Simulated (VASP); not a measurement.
# Ta16H (a cell with a defect) in VASP: single point with PBE

Aim: the single point of Ta16H (a cell with a defect) with PBE.

Everything below comes from runs of VASP 6.6.1. Logs are shortened: lines on timing, memory, paths and dates and some standing lists are left out, and cuts for length are marked.

## 1. The cell of the first run

The cell holds a defect, 17 atoms: a = 6.620 Å, b = 6.620 Å, c = 6.620 Å, α = 90.00°, β = 90.00°, γ = 90.00°.

## 2. Single point, PBE

INCAR reads:

```
SYSTEM = Ta16H
PREC = Accurate
ENCUT = 400
EDIFF = 1E-6
ISMEAR = 0
SIGMA = 0.1
LREAL = .FALSE.
LASPH = .TRUE.
NELM = 120
ALGO = Normal
ISIF = 2
LWAVE = .FALSE.
LCHARG = .FALSE.
GGA = PE
NBANDS = 102
GGA_COMPAT = .FALSE.
```

KPOINTS reads:

```
regular mesh
0
G
  3 3 3
  0 0 0
```

POSCAR reads:

```
Ta16H
1.0
    6.6200000000      0.0000000000      0.0000000000
    0.0000000000      6.6200000000      0.0000000000
    0.0000000000      0.0000000000      6.6200000000
Ta H
16 1
Direct
    0.0055283988     -0.0001199396     -0.0087465257
    0.4984141994     -0.0001202417     -0.0007877644
   -0.0006851964      0.4998797583      0.0005516616
    0.0055318731     -0.0001199396      0.5090735650
    0.2519111782      0.2508318731      0.2501589124
    0.4992012085      0.4998768882      0.0017567976
    0.4984119335     -0.0001200906      0.5011084592
    0.7447935045      0.2587688822      0.2501596677
   -0.0006850453      0.4998793051      0.4997688822
    0.2519122356      0.7489258308      0.2501587613
    0.2511149547      0.2482915408      0.7501631420
    0.4991989426      0.4998767372      0.4985617825
    0.7447898792      0.7409830816      0.2501595166
    0.7510101208      0.2494821752      0.7501590634
    0.2511161631      0.7514670695      0.7501632931
    0.7510105740      0.7502759819      0.7501595166
    0.8752176737     -0.0001252266      0.2501687311
```

Potentials or basis: VASP PAW PBE potentials, release 64 (Ta_pv, H).

On the command line:

```console
$ cat potpaw_PBE.64/Ta_pv/POTCAR potpaw_PBE.64/H/POTCAR > POTCAR
$ mpirun -np 1 vasp_std > vasp.out
```

OUTCAR:

```text
SYSTEM = Ta16H
   PREC = Accurate
   ENCUT = 400
   EDIFF = 1E-6
   ISMEAR = 0
   LREAL = .FALSE.
   LASPH = .TRUE.
   NELM = 120
   ISIF = 2
   GGA = PE

 ion  position               nearest neighbor table
   1  0.006  1.000  0.991-  17 1.92  11 2.81  15 2.81  14 2.85  16 2.85   5 2.89  10 2.89   8 2.98
                            13 2.98   4 3.19   2 3.26   3 3.31   3 3.31   2 3.36   4 3.43
   2  0.498  1.000  0.999-  15 2.85  11 2.85   5 2.86  10 2.86  14 2.87  16 2.87   8 2.89  13 2.89
                             1 3.26   7 3.30   6 3.31   6 3.31   7 3.32   1 3.36
   3  0.999  0.500  0.001-  13 2.85   8 2.85  16 2.86  14 2.86  10 2.87   5 2.87  11 2.88  15 2.88
                             9 3.30   6 3.31   6 3.31   1 3.31   1 3.31   9 3.32
   4  0.006  1.000  0.509-  17 1.92  11 2.81  15 2.81  14 2.85  16 2.85   5 2.89  10 2.89   8 2.98
                            13 2.98   1 3.19   7 3.26   9 3.31   9 3.31   7 3.36   1 3.43
   5  0.252  0.251  0.250-  12 2.85   6 2.85   2 2.86   7 2.86   3 2.87   9 2.87   1 2.89   4 2.89
                             8 3.26  10 3.30  11 3.31  11 3.31  10 3.32   8 3.36
   6  0.499  0.500  0.002-  13 2.81   8 2.81   5 2.85  10 2.85  11 2.87  15 2.87  14 2.88  16 2.88
                            12 3.29   3 3.31   2 3.31   2 3.31   3 3.31  12 3.33
   7  0.498  1.000  0.501-  11 2.85  15 2.85   5 2.86  10 2.86  14 2.87  16 2.87   8 2.89  13 2.89
                             4 3.26   2 3.30  12 3.31  12 3.31   2 3.32   4 3.36
   8  0.745  0.259  0.250-  17 1.92   6 2.81  12 2.81   3 2.85   9 2.85   2 2.89   7 2.89   1 2.98
                             4 2.98  13 3.19   5 3.26  14 3.31  14 3.31   5 3.36  13 3.43
   9  0.999  0.500  0.500-  13 2.85   8 2.85  16 2.86  14 2.86   5 2.87  10 2.87  11 2.88  15 2.88
                             3 3.30  12 3.31  12 3.31   4 3.31   4 3.31   3 3.32
  10  0.252  0.749  0.250-  12 2.85   6 2.85   2 2.86   7 2.86   3 2.87   9 2.87   1 2.89   4 2.89
                            13 3.26   5 3.30  15 3.31  15 3.31   5 3.32  13 3.36
  11  0.251  0.248  0.750-   4 2.81   1 2.81   2 2.85   7 2.85   6 2.87  12 2.87   3 2.88   9 2.88
                            15 3.29  14 3.31   5 3.31   5 3.31  14 3.31  15 3.33
  12  0.499  0.500  0.499-  13 2.81   8 2.81   5 2.85  10 2.85  11 2.87  15 2.87  14 2.88  16 2.88
                             6 3.29   9 3.31   7 3.31   7 3.31   9 3.31   6 3.33
  13  0.745  0.741  0.250-  17 1.92   6 2.81  12 2.81   3 2.85   9 2.85   2 2.89   7 2.89   1 2.98
                             4 2.98   8 3.19  10 3.26  16 3.31  16 3.31  10 3.36   8 3.43
  14  0.751  0.249  0.750-   4 2.85   1 2.85   9 2.86   3 2.86   7 2.87   2 2.87   6 2.88  12 2.88
                            16 3.30  11 3.31  11 3.31   8 3.31   8 3.31  16 3.32
  15  0.251  0.751  0.750-   4 2.81   1 2.81   2 2.85   7 2.85   6 2.87  12 2.87   3 2.88   9 2.88
                            11 3.29  16 3.31  10 3.31  10 3.31  16 3.31  11 3.33
  16  0.751  0.750  0.750-   4 2.85   1 2.85   9 2.86   3 2.86   2 2.87   7 2.87   6 2.88  12 2.88
                            14 3.30  15 3.31  15 3.31  13 3.31  13 3.31  14 3.32
  17  0.875  1.000  0.250-   4 1.92   1 1.92  13 1.92   8 1.92

  LATTYP: Found a simple cubic cell.
 ALAT       =     6.6200000000

  Lattice vectors:

 A1 = (   6.6200000000,   0.0000000000,   0.0000000000)
 A2 = (   0.0000000000,   6.6200000000,   0.0000000000)
 A3 = (   0.0000000000,   0.0000000000,   6.6200000000)

Analysis of symmetry for initial positions (statically):
=====================================================================
 Subroutine PRICEL returns:
 Original cell was already a primitive cell.

 Routine SETGRP: Setting up the symmetry group for a
 simple cubic supercell.

 Subroutine GETGRP returns: Found  1 space group operations
 (whereof  1 operations were pure point group operations)
 out of a pool of 48 trial point group operations.

The static configuration has the point symmetry C_1 .

Analysis of symmetry for dynamics (positions and initial velocities):
=====================================================================
 Subroutine PRICEL returns:
 Original cell was already a primitive cell.

 Routine SETGRP: Setting up the symmetry group for a
 simple cubic supercell.

 Subroutine GETGRP returns: Found  1 space group operations
 (whereof  1 operations were pure point group operations)
 out of a pool of 48 trial point group operations.

The dynamic configuration has the point symmetry C_1 .

 Subroutine INISYM returns: Found  1 space group operations
 (whereof  1 operations are pure point group operations),
 and found     1 'primitive' translations

----------------------------------------------------------------------------------------

                                     Primitive cell

  volume of cell :     290.1175

  direct lattice vectors                    reciprocal lattice vectors
     6.620000000  0.000000000  0.000000000     0.151057402  0.000000000  0.000000000
[... 70 lines left out ...]

 Following reciprocal coordinates:
            Coordinates               Weight
  0.000000  0.000000  0.000000      1.000000
  0.333333  0.000000  0.000000      2.000000
  0.000000  0.333333  0.000000      2.000000
  0.000000  0.000000  0.333333      2.000000
  0.333333  0.333333  0.000000      2.000000
  0.000000  0.333333  0.333333      2.000000
  0.333333  0.000000  0.333333      2.000000
 -0.333333  0.333333  0.000000      2.000000
 -0.333333  0.000000  0.333333      2.000000
  0.000000 -0.333333  0.333333      2.000000
  0.333333  0.333333  0.333333      2.000000
 -0.333333  0.333333  0.333333      2.000000
 -0.333333 -0.333333  0.333333      2.000000
  0.333333 -0.333333  0.333333      2.000000
   k-points           NKPTS =     14   k-points in BZ     NKDIM =     14   number of bands    NBANDS=    102
   number of dos      NEDOS =    301   number of ions     NIONS =     17
   total plane-waves  NPLWV = 110592
   dimension x,y,z NGX =    48 NGY =   48 NGZ =   48
   dimension x,y,z NGXF=    96 NGYF=   96 NGZF=   96
   ions per type =              16   1
   NGX,Y,Z   is equivalent  to a cutoff of  12.05, 12.05, 12.05 a.u.
   NGXF,Y,Z  is equivalent  to a cutoff of  24.11, 24.11, 24.11 a.u.
 SYSTEM =  Ta16H
   PREC   = accura    normal or accurate (medium, high low for compatibility)
   ISTART =      0    job   : 0-new  1-cont  2-samecut
   ICHARG =      2    charge: 1-file 2-atom 10-const
   ISPIN  =      1    spin polarized calculation?
   LNONCOLLINEAR =      F non collinear calculations
   LSORBIT =      F    spin-orbit coupling
   LASPH  =      T    aspherical Exc in radial PAW
   ENCUT  =  400.0 eV  29.40 Ry    5.42 a.u.  10.80 10.80 10.80*2*pi/ulx,y,z
   NELM   =    120;   NELMIN=  2; NELMDL= -5     # of ELM steps
   EDIFF  = 0.1E-05   stopping-criterion for ELM
   LREAL  =      F    real-space projection
   EDIFFG = 0.1E-04   stopping-criterion for IOM
   NSW    =      0    number of steps for IOM
   IBRION =     -1    ionic relax: 0-MD 1-quasi-New 2-CG
   NFREE  =      0    steps in history (QN), initial steepest desc. (CG)
   ISIF   =      2    stress and relaxation
   ISYM   =      2    0-nonsym 1-usesym 2-fastsym
   POTIM  = 0.5000    time-step for ionic-motion
   TEBEG  =    0.0;   TEEND  =   0.0 temperature during run
   PSTRESS=    0.0 pullay stress
   NELECT =     177.0000    total number of electrons
   NUPDOWN=      -1.0000    fix difference up-down
   EMIN   =  10.00;   EMAX   =-10.00  energy-range for DOS
   EFERMI =   0.00;   METHOD = LEGACY
   ISMEAR =     0;   SIGMA  =   0.10  broadening in eV -4-tet -1-fermi 0-gaus
   EFERMI_NEDOS =   21; number of points for ismear=-14 and -15
   IALGO  =     38    algorithm
   IMIX   =      4    mixing-type and parameters
     AMIX     =   0.40;   BMIX     =  1.00
     AMIX_MAG =   1.60;   BMIX_MAG =  1.00
  volume/ion in A,a.u.               =      17.07       115.17
  Fermi-wavevector in a.u.,A,eV,Ry     =   1.388485  2.623857 26.230553  1.927891
  Thomas-Fermi vector in A             =   2.512607
   LORBIT       =      0    0 simple, 1 ext, 2 COOP (PROOUT), +10 PAW based schemes
   GGA     = PE    functional components
   LHFCALC =     F    Hartree Fock is set to
   AEXX    =    0.0000 exact exchange contribution
   IVDW    =     0    specifies the selected vdW correction
   LEPSILON=     F    determine dielectric tensor
   LRPA    =     F    only Hartree local field effects (RPA)
 non-spin polarized calculation
 Gauss-broadening in eV      SIGMA  =   0.10
  energy-cutoff  :      400.00
  volume of cell :      290.12
 maximum number of plane-waves:      5271
 NGX is ok and might be reduce to    48

 number of electron     177.0000031 magnetization

 Free energy of the ion-electron system (eV)
  ---------------------------------------------------
  ext. energy  EPLUGINS =         0.00000000
  ---------------------------------------------------
  free energy    TOTEN  =      -192.44136584 eV

  energy without entropy =     -192.27358440  energy(sigma->0) =     -192.35747512

 E-fermi :   5.4350     XC(G=0): -12.6146

 val. band max:        5.4088475371   @ k =  -0.3333   0.3333   0.0000
 cond. band min:       5.4366639699   @ k =   0.3333   0.3333   0.0000
 fundamental gap:      0.0278164328
 Fermi energy:         5.4350074598

 k-point     1 :       0.0000    0.0000    0.0000
  band No.  band energies     occupation
      1     -28.8126      2.00000
      2     -28.7523      2.00000
      3     -28.7523      2.00000
      4     -28.7519      2.00000
      5     -28.7493      2.00000
      6     -28.7457      2.00000
[... 1431 lines left out ...]
     99       8.4191      0.00000
    100       8.4671      0.00000
 [bands above 100 left out]

------------------------ aborting loop because EDIFF is reached ----------------------------------------

  FORCE on cell =-STRESS in cart. coord.  units (eV):
  Direction    XX          YY          ZZ          XY          YZ          ZX
  --------------------------------------------------------------------------------------
  -------------------------------------------------------------------------------------
  Total        7.4275919      6.5416328      6.5458169      0.0000698     -0.0000247      0.0001509
  in kB       41.0189600     36.1262413     36.1493481      0.0003853     -0.0001363      0.0008336
  external PRESSURE =      37.7648498 kB  Pullay stress =       0.0000000 kB

 VOLUME and BASIS-vectors are now :
 -----------------------------------------------------------------------------
  energy-cutoff  :      400.00
  volume of cell :      290.12
      direct lattice vectors                 reciprocal lattice vectors
     6.620000000  0.000000000  0.000000000     0.151057402  0.000000000  0.000000000
     0.000000000  6.620000000  0.000000000     0.000000000  0.151057402  0.000000000
     0.000000000  0.000000000  6.620000000     0.000000000  0.000000000  0.151057402

 POSITION                                       TOTAL-FORCE (eV/Angst)
 -----------------------------------------------------------------------------------
      0.03660      6.61921      6.56210         0.006605     -0.000117     -0.010232
      3.29950      6.61920      6.61478        -0.001230     -0.000069      0.001375
      6.61546      3.30920      0.00365        -0.001972     -0.000045     -0.002915
      0.03662      6.61921      3.37007         0.006557     -0.000121      0.010115
      1.66765      1.66051      1.65605         0.001080     -0.001470      0.000059
      3.30471      3.30918      0.01163         0.001612      0.000057     -0.000635
[... 9 lines left out ...]
      4.97169      4.96683      4.96606         0.001591     -0.003378      0.000049
      5.79394      6.61917      1.65612        -0.000962      0.000017     -0.000205
 -----------------------------------------------------------------------------------
    total drift:                               -0.000096      0.000065     -0.000149

  FREE ENERGIE OF THE ION-ELECTRON SYSTEM (eV)
  ---------------------------------------------------
  free  energy   TOTEN  =      -192.4413658420 eV

  energy  without entropy=     -192.2735843979  energy(sigma->0) =     -192.35747512
```

Run time: 10 min. Hardware: 1 thread of Oxide Virtual Turin-like, shared host; peak memory 0.39 GiB.

What came out:

```yaml
Free_energy: -192.4414 eV
Pressure: 3.8 GPa
Largest_force: 0.012 eV/Å
Band_gap_on_the_k_mesh: zero (an odd number of electrons rules out a gap without spin polarisation)
```

Forces on the atoms (eV/Å):
```
Ta   0.007  0.000 -0.010
Ta  -0.001  0.000  0.001
Ta  -0.002  0.000 -0.003
Ta   0.007  0.000  0.010
Ta   0.001 -0.001  0.000
Ta   0.002  0.000 -0.001
Ta  -0.001  0.000 -0.001
Ta  -0.006  0.010  0.000
Ta  -0.002  0.000  0.003
Ta   0.001  0.001  0.000
Ta  -0.001  0.000  0.000
Ta   0.002  0.000  0.001
Ta  -0.006 -0.010  0.000
Ta   0.002  0.003  0.000
Ta  -0.001  0.000  0.000
Ta   0.002 -0.003  0.000
H   -0.001  0.000  0.000
```

Stress tensor (GPa, compression positive):
```
4.10 0.00 0.00
0.00 3.61 0.00
0.00 0.00 3.61
```

Caveat: spin-orbit coupling is left out, which moves the levels of the heavy elements.

The gap in the log of VASP goes by the Fermi energy; the results here count the filled bands.